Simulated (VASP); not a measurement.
# GeS (Pnma) in VASP: relaxation of cell and atoms with PBEsol

Aim: the relaxation of cell and atoms of GeS with PBEsol.

All numbers are computed with VASP 6.6.1; they aren't measurements. Logs are shortened: lines on timing, memory, paths and dates and some standing lists are left out, and cuts for length are marked.

## (1) The cell of the first run

Symmetry: Pnma, No. 62, orthorhombic system. Conventional cell: a = 10.481 Å, b = 3.646 Å, c = 4.299 Å, α = 90.00°, β = 90.00°, γ = 90.00°. Within 3.4 Å of Ge (site symmetry m) lie 6 S at 2.44 to 3.28 Å and 2 Ge at 3.33 Å. Within 3.3 Å of S (site symmetry m) lie 6 Ge at 2.44 to 3.28 Å.

## (2) Relaxation of cell and atoms, PBEsol

INCAR

```
ALGO = Normal
EDIFF = 1E-7
EDIFFG = -0.01
ENCUT = 500
GGA = PS
GGA_COMPAT = False
IBRION = 2
ISIF = 3
ISMEAR = 0
LASPH = True
LCHARG = False
LREAL = False
LWAVE = False
NELM = 120
NELMIN = 4
NSW = 100
PREC = Accurate
SIGMA = 0.02
```

KPOINTS

```
k-points
0
Gamma
  4 8 6
```

POSCAR

```
GeS
1.0
   10.4810000000      0.0000000000      0.0000000000
    0.0000000000      3.6460000000      0.0000000000
    0.0000000000      0.0000000000      4.2990000000
Ge S
4 4
Direct
    0.1221000000      0.2500000000      0.1277000000
    0.3779000000      0.7500000000      0.6277000000
    0.6221000000      0.2500000000      0.3723000000
    0.8779000000      0.7500000000      0.8723000000
    0.8495000000      0.2500000000      0.5023000000
    0.6505000000      0.7500000000      0.0023000000
    0.3495000000      0.2500000000      0.9977000000
    0.1505000000      0.7500000000      0.4977000000
```

Potentials or basis: VASP PAW PBE potentials, release 64 (Ge_d, S).

On the command line:

```bash
> cat potpaw_PBE.64/Ge_d/POTCAR potpaw_PBE.64/S/POTCAR > POTCAR
> mpirun -np 1 vasp_std > vasp.out
```

OUTCAR:

```text
EDIFF = 1E-7
   EDIFFG = -0.01
   ENCUT = 500
   GGA = PS
   IBRION = 2
   ISIF = 3
   ISMEAR = 0
   LASPH = True
   LREAL = False
   NELM = 120
   NELMIN = 4
   NSW = 100
   PREC = Accurate

 ion  position               nearest neighbor table
   1  0.122  0.250  0.128-   8 2.44   8 2.44   7 2.45
   2  0.378  0.750  0.628-   7 2.44   7 2.44   8 2.45
   3  0.622  0.250  0.372-   6 2.44   6 2.44   5 2.45
   4  0.878  0.750  0.872-   5 2.44   5 2.44   6 2.45
   5  0.849  0.250  0.502-   4 2.44   4 2.44   3 2.45
   6  0.651  0.750  0.002-   3 2.44   3 2.44   4 2.45
   7  0.349  0.250  0.998-   2 2.44   2 2.44   1 2.45
   8  0.151  0.750  0.498-   1 2.44   1 2.44   2 2.45

  LATTYP: Found a simple orthorhombic cell.
 ALAT       =     3.6460000000
 B/A-ratio  =     1.1791003840
 C/A-ratio  =     2.8746571585

  Lattice vectors:

 A1 = (   0.0000000000,   3.6460000000,   0.0000000000)
 A2 = (   0.0000000000,   0.0000000000,   4.2990000000)
 A3 = (  10.4810000000,   0.0000000000,   0.0000000000)

Analysis of symmetry for initial positions (statically):
=====================================================================
 Subroutine PRICEL returns:
 Original cell was already a primitive cell.

 Routine SETGRP: Setting up the symmetry group for a
 simple orthorhombic supercell.

 Subroutine GETGRP returns: Found  8 space group operations
 (whereof  2 operations were pure point group operations)
 out of a pool of  8 trial point group operations.

The static configuration has the point symmetry S_2 .
 The point group associated with its full space group is D_2h.

Analysis of symmetry for dynamics (positions and initial velocities):
=====================================================================
 Subroutine PRICEL returns:
 Original cell was already a primitive cell.

 Routine SETGRP: Setting up the symmetry group for a
 simple orthorhombic supercell.

 Subroutine GETGRP returns: Found  8 space group operations
 (whereof  2 operations were pure point group operations)
 out of a pool of  8 trial point group operations.

The dynamic configuration has the point symmetry S_2 .
 The point group associated with its full space group is D_2h.

 Subroutine INISYM returns: Found  8 space group operations
 (whereof  2 operations are pure point group operations),
 and found     1 'primitive' translations

----------------------------------------------------------------------------------------

                                     Primitive cell

  volume of cell :     164.2808

  direct lattice vectors                    reciprocal lattice vectors
    10.481000000  0.000000000  0.000000000     0.095410743  0.000000000  0.000000000
     0.000000000  3.646000000  0.000000000     0.000000000  0.274273176  0.000000000
     0.000000000  0.000000000  4.299000000     0.000000000  0.000000000  0.232612235

  length of vectors
    10.481000000  3.646000000  4.299000000     0.095410743  0.274273176  0.232612235

  position of ions in fractional coordinates (direct lattice)
     0.122100000  0.250000000  0.127700000
     0.377900000  0.750000000  0.627700000
     0.622100000  0.250000000  0.372300000
     0.877900000  0.750000000  0.872300000
     0.849500000  0.250000000  0.502300000
     0.650500000  0.750000000  0.002300000
     0.349500000  0.250000000  0.997700000
     0.150500000  0.750000000  0.497700000

  ion indices of the primitive-cell ions
   primitive index   ion index
                 1           1
                 2           2
                 3           3
                 4           4
                 5           5
                 6           6
                 7           7
                 8           8

----------------------------------------------------------------------------------------

 KPOINTS: k-points

Automatic generation of k-mesh.
 Grid dimensions read from file:
 generate k-points for:    4    8    6

 Generating k-lattice:

  Cartesian coordinates                     Fractional coordinates (reciprocal lattice)
     0.023852686  0.000000000  0.000000000     0.250000000  0.000000000  0.000000000
     0.000000000  0.034284147  0.000000000     0.000000000  0.125000000  0.000000000
     0.000000000  0.000000000  0.038768706     0.000000000  0.000000000  0.166666667

  Length of vectors
     0.023852686  0.034284147  0.038768706

  Shift w.r.t. Gamma in fractional coordinates (k-lattice)
     0.000000000  0.000000000  0.000000000

 Subroutine IBZKPT returns following result:
 ===========================================

 Found     60 irreducible k-points:

 Following reciprocal coordinates:
            Coordinates               Weight
  0.000000  0.000000  0.000000      1.000000
  0.250000  0.000000  0.000000      2.000000
  0.500000  0.000000  0.000000      1.000000
  0.000000  0.125000  0.000000      2.000000
  0.250000  0.125000  0.000000      4.000000
  0.500000  0.125000  0.000000      2.000000
[... 16 lines left out ...]
  0.250000  0.250000  0.166667      8.000000
  0.500000  0.250000  0.166667      4.000000
 [... further k-points ...]
   k-points           NKPTS =     60   k-points in BZ     NKDIM =     60   number of bands    NBANDS=     48
   number of dos      NEDOS =    301   number of ions     NIONS =      8
   total plane-waves  NPLWV =  71680
   dimension x,y,z NGX =    80 NGY =   28 NGZ =   32
   dimension x,y,z NGXF=   160 NGYF=   56 NGZF=   64
   ions per type =               4   4
   NGX,Y,Z   is equivalent  to a cutoff of  12.69, 12.77, 12.37 a.u.
   NGXF,Y,Z  is equivalent  to a cutoff of  25.38, 25.53, 24.75 a.u.
 SYSTEM =  unknown system
   PREC   = accura    normal or accurate (medium, high low for compatibility)
   ISTART =      0    job   : 0-new  1-cont  2-samecut
   ICHARG =      2    charge: 1-file 2-atom 10-const
   ISPIN  =      1    spin polarized calculation?
   LNONCOLLINEAR =      F non collinear calculations
   LSORBIT =      F    spin-orbit coupling
   LASPH  =      T    aspherical Exc in radial PAW
   ENCUT  =  500.0 eV  36.75 Ry    6.06 a.u.  19.11  6.65  7.84*2*pi/ulx,y,z
   NELM   =    120;   NELMIN=  4; NELMDL= -5     # of ELM steps
   EDIFF  = 0.1E-06   stopping-criterion for ELM
   LREAL  =      F    real-space projection
   EDIFFG = -.1E-01   stopping-criterion for IOM
   NSW    =    100    number of steps for IOM
   IBRION =      2    ionic relax: 0-MD 1-quasi-New 2-CG
   NFREE  =      1    steps in history (QN), initial steepest desc. (CG)
   ISIF   =      3    stress and relaxation
   ISYM   =      2    0-nonsym 1-usesym 2-fastsym
   POTIM  = 0.5000    time-step for ionic-motion
   TEBEG  =    0.0;   TEEND  =   0.0 temperature during run
   PSTRESS=    0.0 pullay stress
   NELECT =      80.0000    total number of electrons
   NUPDOWN=      -1.0000    fix difference up-down
   EMIN   =  10.00;   EMAX   =-10.00  energy-range for DOS
   EFERMI =   0.00;   METHOD = LEGACY
   ISMEAR =     0;   SIGMA  =   0.02  broadening in eV -4-tet -1-fermi 0-gaus
   EFERMI_NEDOS =   21; number of points for ismear=-14 and -15
   IALGO  =     38    algorithm
   IMIX   =      4    mixing-type and parameters
     AMIX     =   0.40;   BMIX     =  1.00
     AMIX_MAG =   1.60;   BMIX_MAG =  1.00
  volume/ion in A,a.u.               =      20.54       138.58
  Fermi-wavevector in a.u.,A,eV,Ry     =   1.287980  2.433930 22.570613  1.658893
  Thomas-Fermi vector in A             =   2.419962
   LORBIT       =      0    0 simple, 1 ext, 2 COOP (PROOUT), +10 PAW based schemes
   GGA     = PS    functional components
   LHFCALC =     F    Hartree Fock is set to
   AEXX    =    0.0000 exact exchange contribution
   IVDW    =     0    specifies the selected vdW correction
   LEPSILON=     F    determine dielectric tensor
   LRPA    =     F    only Hartree local field effects (RPA)
 conjugate gradient relaxation of ions
 non-spin polarized calculation
 Gauss-broadening in eV      SIGMA  =   0.02
  energy-cutoff  :      500.00
  volume of cell :      164.28
 maximum number of plane-waves:      4224
 NGX is ok and might be reduce to    80

--------------------------------------- Ionic step        1  -------------------------------------------

 number of electron      79.9999994 magnetization

 Free energy of the ion-electron system (eV)
  ---------------------------------------------------
  ext. energy  EPLUGINS =         0.00000000
  ---------------------------------------------------
  free energy    TOTEN  =       -39.63453300 eV

  energy without entropy =      -39.63453300  energy(sigma->0) =      -39.63453300

------------------------ aborting loop because EDIFF is reached ----------------------------------------

  FORCE on cell =-STRESS in cart. coord.  units (eV):
  Direction    XX          YY          ZZ          XY          YZ          ZX
  --------------------------------------------------------------------------------------
  -------------------------------------------------------------------------------------
  Total       -1.2476730     -0.9535031     -0.9957645      0.0000000      0.0000000      0.0000000
  in kB      -12.1681490     -9.2992055     -9.7113672      0.0000000      0.0000000      0.0000000
  external PRESSURE =     -10.3929072 kB  Pullay stress =       0.0000000 kB
[... 107 lines left out ...]
  FREE ENERGIE OF THE ION-ELECTRON SYSTEM (eV)
  ---------------------------------------------------
  free  energy   TOTEN  =       -39.6484906972 eV

  energy  without entropy=      -39.6484906972  energy(sigma->0) =      -39.64849070

[... ionic steps 4 to 9 ...]

--------------------------------------- Ionic step       10  -------------------------------------------

 number of electron      80.0000048 magnetization

------------------------ aborting loop because EDIFF is reached ----------------------------------------
[... 79 lines left out ...]
--------------------------------------- Ionic step       12  -------------------------------------------

 number of electron      80.0000042 magnetization

 Free energy of the ion-electron system (eV)
  ---------------------------------------------------
  ext. energy  EPLUGINS =         0.00000000
  ---------------------------------------------------
  free energy    TOTEN  =       -39.67675887 eV

  energy without entropy =      -39.67675887  energy(sigma->0) =      -39.67675887

 E-fermi :   5.5575     XC(G=0): -10.5626

 val. band max:        5.4581747819   @ k =   0.0000   0.0000   0.3333
 cond. band min:       6.3256416999   @ k =   0.0000   0.0000   0.0000
 fundamental gap:      0.8674669179
 Fermi energy:         5.5575159470

 k-point     1 :       0.0000    0.0000    0.0000
  band No.  band energies     occupation
      1     -18.9639      2.00000
      2     -18.9581      2.00000
      3     -18.9553      2.00000
      4     -18.9517      2.00000
      5     -18.9516      2.00000
      6     -18.9495      2.00000
[... 1213 lines left out ...]
     47       9.4070      0.00000
     48       9.4070      0.00000

 [... further k-points ...]
[... 5 lines left out ...]
  --------------------------------------------------------------------------------------
  -------------------------------------------------------------------------------------
  Total        0.0654942     -0.0154265     -0.0327729      0.0000000     -0.0000000      0.0000000
  in kB        0.6699039     -0.1577891     -0.3352160      0.0000000     -0.0000000      0.0000000
  external PRESSURE =       0.0589663 kB  Pullay stress =       0.0000000 kB
[... 23 lines left out ...]
  FREE ENERGIE OF THE ION-ELECTRON SYSTEM (eV)
  ---------------------------------------------------
  free  energy   TOTEN  =       -39.6767588661 eV

  energy  without entropy=      -39.6767588661  energy(sigma->0) =      -39.67675887

 reached required accuracy - stopping structural energy minimisation
```

Wall time 66 min (1 thread of Oxide Virtual Turin-like, shared host); peak memory 0.45 GiB.

What came out:

```yaml
Free_energy: -39.6768 eV
Relaxed_volume: 19.58 Å³/atom
Relaxed_cell: a = 10.274 Å, b = 3.658 Å, c = 4.168 Å, α = 90.00°, β = 90.00°, γ = 90.00°
Space_group_after_relaxing_to_0.1_Å: Pnma (No. 62)
Energy_gained_by_relaxing: 5.3 meV/atom
Ionic_steps: 12
Pressure_after_relaxing: 0.0 GPa
Largest_force_after_relaxing: 0.009 eV/Å
Band_gap_on_the_k_mesh: 0.87 eV (least direct gap 1.08 eV)
```

Forces on the atoms (eV/Å):
```
Ge   0.004  0.000 -0.007
Ge  -0.004  0.000 -0.007
Ge   0.004  0.000  0.007
Ge  -0.004  0.000  0.007
S   -0.001  0.000 -0.008
S    0.001  0.000 -0.008
S   -0.001  0.000  0.008
S    0.001  0.000  0.008
```

The path:
```
step  energy change (eV)  largest force (eV/Å)  pressure (GPa)  volume (Å³)
   1              0.0000                0.0846           -1.04       164.28
   2             -0.0136                0.1757            0.05       161.13
   3             -0.0140                0.1958            0.29       160.50
   4             -0.0258                0.1187            0.19       159.34
   5             -0.0309                0.1081            0.05       156.48
   6             -0.0332                0.0779            0.11       157.50
   7             -0.0389                0.0310           -0.15       157.47
   8             -0.0398                0.0455           -0.28       157.44
   9             -0.0417                0.0412            0.20       156.19
  10             -0.0419                0.0339            0.09       156.50
  11             -0.0422                0.0047           -0.06       156.70
  12             -0.0422                0.0085            0.01       156.64
```

Final structure:
```xyz
8
Lattice="10.2740 0.0000 0.0000 0.0000 3.6582 0.0000 0.0000 0.0000 4.1677" Properties=species:S:1:pos:R:3 pbc="T T T"
Ge    1.2203    0.9146    0.5060
Ge    3.9167    2.7437    2.5899
Ge    6.3573    0.9146    1.5778
Ge    9.0537    2.7437    3.6616
S     8.7561    0.9146    2.0657
S     6.6549    2.7437    4.1495
S     3.6191    0.9146    0.0182
S     1.5179    2.7437    2.1020
```

Levels at points of the mesh, in eV from the valence-band top:
```csv
k point,band 36,band 37,band 38,band 39,band 40,band 41,band 42,band 43,band 44,band 45
"(0.00, 0.00, 0.00)",-2.16,-1.74,-0.96,-0.95,-0.21,0.87,2.58,2.75,3.00,3.12
"(0.50, 0.00, 0.00)",-2.36,-2.05,-2.05,-0.50,-0.50,2.32,2.32,2.66,2.66,4.01
"(0.00, 0.50, 0.00)",-2.29,-1.39,-1.39,-1.13,-1.13,1.29,1.29,1.57,1.57,2.02
"(0.50, 0.50, 0.00)",-2.62,-1.52,-1.52,-1.52,-1.52,1.73,1.73,1.73,1.73,2.40
"(0.00, 0.00, 0.50)",-1.64,-0.96,-0.96,-0.22,-0.22,1.53,1.53,2.31,2.31,2.49
"(0.50, 0.00, 0.50)",-2.28,-0.70,-0.70,-0.24,-0.24,1.45,1.45,2.38,2.38,2.39
"(0.00, 0.50, 0.50)",-3.70,-2.50,-2.50,-1.59,-1.59,3.08,3.08,3.36,3.36,5.01
"(0.50, 0.50, 0.50)",-4.43,-1.59,-1.59,-1.59,-1.59,2.67,2.67,2.67,2.67,5.07
```

Caveat: the PAW data sets were made with another functional, which shifts forces and pressure a little. A k mesh can miss the band edges.
